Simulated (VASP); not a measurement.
# CaF2 (Fm-3m) in VASP: single point with PBE

Aim: the single point of CaF2 with PBE.

Everything below comes from runs of VASP 6.6.1. Logs are shortened: lines on timing, memory, paths and dates and some standing lists are left out, and cuts for length are marked.

**1. The cell of the first run**

The structure is cubic, space group Fm-3m (No. 225). The conventional cell has a = 5.512 Å, b = 5.512 Å, c = 5.512 Å, α = 90.00°, β = 90.00°, γ = 90.00°. Ca (site symmetry m-3m) has 8 F at 2.39 Å within 3.2 Å. F (site symmetry -43m) has 4 Ca at 2.39 Å and 6 F at 2.76 Å within 3.2 Å.

**2. Single point, PBE**

Contents of INCAR:

```
SYSTEM = CaF2
PREC     = Accurate       ! precision mode
ENCUT    = 600            ! plane-wave cutoff, eV
EDIFF    = 1E-6           ! SCF threshold, eV
ISMEAR   = 0              ! smearing method
SIGMA    = 0.01           ! smearing width, eV
LREAL    = .FALSE.        ! projectors in reciprocal space
LASPH    = .TRUE.         ! aspherical terms in the spheres
NELM     = 120            ! most SCF steps
ALGO     = Normal         ! electronic algorithm
ISIF     = 2              ! what is computed and relaxed
LWAVE    = .FALSE.        ! write WAVECAR
LCHARG   = .FALSE.        ! write CHGCAR
GGA      = PE             ! functional
NBANDS   = 19             ! bands
GGA_COMPAT= .FALSE.
```

Contents of KPOINTS:

```
regular mesh
0
G
  9 9 9
  0 0 0
```

Contents of POSCAR:

```
CaF2
1.0
    0.0000000000      2.7559121060      2.7559121060
    2.7559121060      0.0000000000      2.7559121060
    2.7559121060      2.7559121060      0.0000000000
Ca F
1 2
Direct
    0.0000000000      0.0000000000      0.0000000000
    0.7500000000      0.7500000000      0.7500000000
    0.2500000000      0.2500000000      0.2500000000
```

Potentials or basis: VASP PAW PBE potentials, release 64 (Ca_sv, F).

Launch:

```bash
cat potpaw_PBE.64/Ca_sv/POTCAR potpaw_PBE.64/F/POTCAR > POTCAR
mpirun -np 1 vasp_std > vasp.out
```

OUTCAR:

```text
SYSTEM = CaF2
   PREC = Accurate
   ENCUT = 600
   EDIFF = 1E-6
   ISMEAR = 0
   LREAL = .FALSE.
   LASPH = .TRUE.
   NELM = 120
   ISIF = 2
   GGA = PE

 ion  position               nearest neighbor table
   1  0.000  0.000  0.000-   2 2.39   2 2.39   2 2.39   3 2.39   3 2.39   3 2.39   3 2.39   2 2.39

   2  0.750  0.750  0.750-   1 2.39   1 2.39   1 2.39   1 2.39
   3  0.250  0.250  0.250-   1 2.39   1 2.39   1 2.39   1 2.39

  LATTYP: Found a face centered cubic cell.
 ALAT       =     5.5118242120

  Lattice vectors:

 A1 = (   0.0000000000,   2.7559121060,   2.7559121060)
 A2 = (   2.7559121060,   0.0000000000,   2.7559121060)
 A3 = (   2.7559121060,   2.7559121060,   0.0000000000)

Analysis of symmetry for initial positions (statically):
=====================================================================
 Subroutine PRICEL returns:
 Original cell was already a primitive cell.

 Routine SETGRP: Setting up the symmetry group for a
 face centered cubic supercell.

 Subroutine GETGRP returns: Found 48 space group operations
 (whereof 48 operations were pure point group operations)
 out of a pool of 48 trial point group operations.

The static configuration has the point symmetry O_h .

Analysis of symmetry for dynamics (positions and initial velocities):
=====================================================================
 Subroutine PRICEL returns:
 Original cell was already a primitive cell.

 Routine SETGRP: Setting up the symmetry group for a
 face centered cubic supercell.

 Subroutine GETGRP returns: Found 48 space group operations
 (whereof 48 operations were pure point group operations)
 out of a pool of 48 trial point group operations.

The dynamic configuration has the point symmetry O_h .

 Subroutine INISYM returns: Found 48 space group operations
 (whereof 48 operations are pure point group operations),
 and found     1 'primitive' translations

----------------------------------------------------------------------------------------

                                     Primitive cell

  volume of cell :      41.8626

  direct lattice vectors                    reciprocal lattice vectors
     0.000000000  2.755912106  2.755912106    -0.181428137  0.181428137  0.181428137
     2.755912106  0.000000000  2.755912106     0.181428137 -0.181428137  0.181428137
     2.755912106  2.755912106  0.000000000     0.181428137  0.181428137 -0.181428137

  length of vectors
     3.897448277  3.897448277  3.897448277     0.314242752  0.314242752  0.314242752

[... 81 lines left out ...]
   NELM   =    120;   NELMIN=  2; NELMDL= -5     # of ELM steps
   EDIFF  = 0.1E-05   stopping-criterion for ELM
   LREAL  =      F    real-space projection
   EDIFFG = 0.1E-04   stopping-criterion for IOM
   NSW    =      0    number of steps for IOM
   IBRION =     -1    ionic relax: 0-MD 1-quasi-New 2-CG
   NFREE  =      0    steps in history (QN), initial steepest desc. (CG)
   ISIF   =      2    stress and relaxation
   ISYM   =      2    0-nonsym 1-usesym 2-fastsym
   POTIM  = 0.5000    time-step for ionic-motion
   TEBEG  =    0.0;   TEEND  =   0.0 temperature during run
   PSTRESS=    0.0 pullay stress
   NELECT =      24.0000    total number of electrons
   NUPDOWN=      -1.0000    fix difference up-down
   EMIN   =  10.00;   EMAX   =-10.00  energy-range for DOS
   EFERMI =   0.00;   METHOD = LEGACY
   ISMEAR =     0;   SIGMA  =   0.01  broadening in eV -4-tet -1-fermi 0-gaus
   EFERMI_NEDOS =   21; number of points for ismear=-14 and -15
   IALGO  =     38    algorithm
   IMIX   =      4    mixing-type and parameters
     AMIX     =   0.40;   BMIX     =  1.00
     AMIX_MAG =   1.60;   BMIX_MAG =  1.00
  volume/ion in A,a.u.               =      13.95        94.17
  Fermi-wavevector in a.u.,A,eV,Ry     =   1.359993  2.570013 25.165063  1.849580
  Thomas-Fermi vector in A             =   2.486693
   LORBIT       =      0    0 simple, 1 ext, 2 COOP (PROOUT), +10 PAW based schemes
   GGA     = PE    functional components
   LHFCALC =     F    Hartree Fock is set to
   AEXX    =    0.0000 exact exchange contribution
   IVDW    =     0    specifies the selected vdW correction
   LEPSILON=     F    determine dielectric tensor
   LRPA    =     F    only Hartree local field effects (RPA)
 non-spin polarized calculation
 Gauss-broadening in eV      SIGMA  =   0.01
  energy-cutoff  :      600.00
  volume of cell :       41.86
 maximum number of plane-waves:      1411
   NGX = 15   NGY = 15   NGZ = 15

 number of electron      24.0000003 magnetization

 Free energy of the ion-electron system (eV)
  ---------------------------------------------------
  ext. energy  EPLUGINS =         0.00000000
  ---------------------------------------------------
  free energy    TOTEN  =       -17.34479253 eV

  energy without entropy =      -17.34479253  energy(sigma->0) =      -17.34479253

 E-fermi :  -1.0404     XC(G=0):  -9.4969

 val. band max:       -1.1321029839   @ k =  -0.4444   0.4444   0.0000
 cond. band min:       6.0055503881   @ k =   0.0000   0.0000   0.0000
 fundamental gap:      7.1376533720
 Fermi energy:        -1.0403570113

 k-point     1 :       0.0000    0.0000    0.0000
  band No.  band energies     occupation
      1     -37.2711      2.00000
      2     -20.9834      2.00000
      3     -20.2530      2.00000
      4     -18.2100      2.00000
      5     -18.2100      2.00000
      6     -18.2100      2.00000
[... 505 lines left out ...]
      6     -17.5981      2.00000
[... 11 lines left out ...]
     18      11.2756      0.00000
     19      14.1102      0.00000

 [... further k-points ...]

------------------------ aborting loop because EDIFF is reached ----------------------------------------

  FORCE on cell =-STRESS in cart. coord.  units (eV):
  Direction    XX          YY          ZZ          XY          YZ          ZX
  --------------------------------------------------------------------------------------
  -------------------------------------------------------------------------------------
  Total        0.0398234      0.0398234      0.0398234      0.0000000      0.0000000     -0.0000000
  in kB        1.5241331      1.5241331      1.5241331      0.0000000      0.0000000     -0.0000000
  external PRESSURE =       1.5241331 kB  Pullay stress =       0.0000000 kB

 VOLUME and BASIS-vectors are now :
 -----------------------------------------------------------------------------
  energy-cutoff  :      600.00
  volume of cell :       41.86
      direct lattice vectors                 reciprocal lattice vectors
     0.000000000  2.755912106  2.755912106    -0.181428137  0.181428137  0.181428137
     2.755912106  0.000000000  2.755912106     0.181428137 -0.181428137  0.181428137
     2.755912106  2.755912106  0.000000000     0.181428137  0.181428137 -0.181428137

 POSITION                                       TOTAL-FORCE (eV/Angst)
 -----------------------------------------------------------------------------------
      0.00000      0.00000      0.00000        -0.000000      0.000000      0.000000
      4.13387      4.13387      4.13387         0.000000      0.000000      0.000000
      1.37796      1.37796      1.37796        -0.000000     -0.000000     -0.000000
 -----------------------------------------------------------------------------------
    total drift:                                0.000000     -0.000000      0.000000

  FREE ENERGIE OF THE ION-ELECTRON SYSTEM (eV)
  ---------------------------------------------------
  free  energy   TOTEN  =       -17.3447925316 eV

  energy  without entropy=      -17.3447925316  energy(sigma->0) =      -17.34479253
```

OSZICAR:

```text
N       E                     dE             d eps       ncg     rms          rms(c)
DAV:   1     0.228772790244E+03    0.22877E+03   -0.14691E+04  1330   0.143E+03
DAV:   2    -0.659395496796E+01   -0.23537E+03   -0.22759E+03  1589   0.365E+02
DAV:   3    -0.182513739018E+02   -0.11657E+02   -0.11601E+02  1521   0.852E+01
DAV:   4    -0.186487386291E+02   -0.39736E+00   -0.39634E+00  2071   0.122E+01
DAV:   5    -0.186517279260E+02   -0.29893E-02   -0.29891E-02  1500   0.125E+00    0.802E+00
DAV:   6    -0.173230013581E+02    0.13287E+01   -0.56112E+00  1423   0.161E+01    0.304E+00
DAV:   7    -0.173217811703E+02    0.12202E-02   -0.11787E-01  1563   0.343E+00    0.174E+00
DAV:   8    -0.173415307460E+02   -0.19750E-01   -0.42335E-02  1434   0.224E+00    0.229E-01
DAV:   9    -0.173438328611E+02   -0.23021E-02   -0.74635E-03  1589   0.633E-01    0.131E-01
DAV:  10    -0.173447794818E+02   -0.94662E-03   -0.18715E-03  1415   0.344E-01    0.237E-02
DAV:  11    -0.173447909188E+02   -0.11437E-04   -0.12438E-04  1549   0.930E-02    0.139E-02
DAV:  12    -0.173447924231E+02   -0.15043E-05   -0.18252E-05  1619   0.433E-02    0.286E-03
DAV:  13    -0.173447925316E+02   -0.10850E-06   -0.41582E-06  1511   0.177E-02
   1 F= -.17344793E+02 E0= -.17344793E+02  d E =-.258171E-40
```

stdout:

```text
POSCAR found type information on POSCAR CaF
 POSCAR found :  2 types and       3 ions
 scaLAPACK will be used
 LDA part: xc-table for (Slater+PW92), standard interpolation
 POSCAR, INCAR and KPOINTS ok, starting setup
 FFT: planning ... GRIDC
 FFT: planning ... GRID_SOFT
 FFT: planning ... GRID
 WAVECAR not read
 entering main loop
```

It took 22 s on 1 thread of Intel Xeon Platinum 8259CL at 2.50GHz (Skylake/Cascade Lake), shared host; peak memory 0.19 GiB.

Results:

```yaml
Free_energy: -17.3448 eV
Pressure: 0.2 GPa
Band_gap_on_the_k_mesh: 7.14 eV (least direct gap 7.37 eV)
```

Caveat: an odd mesh through Γ misses points on the zone boundary, where band edges can lie.
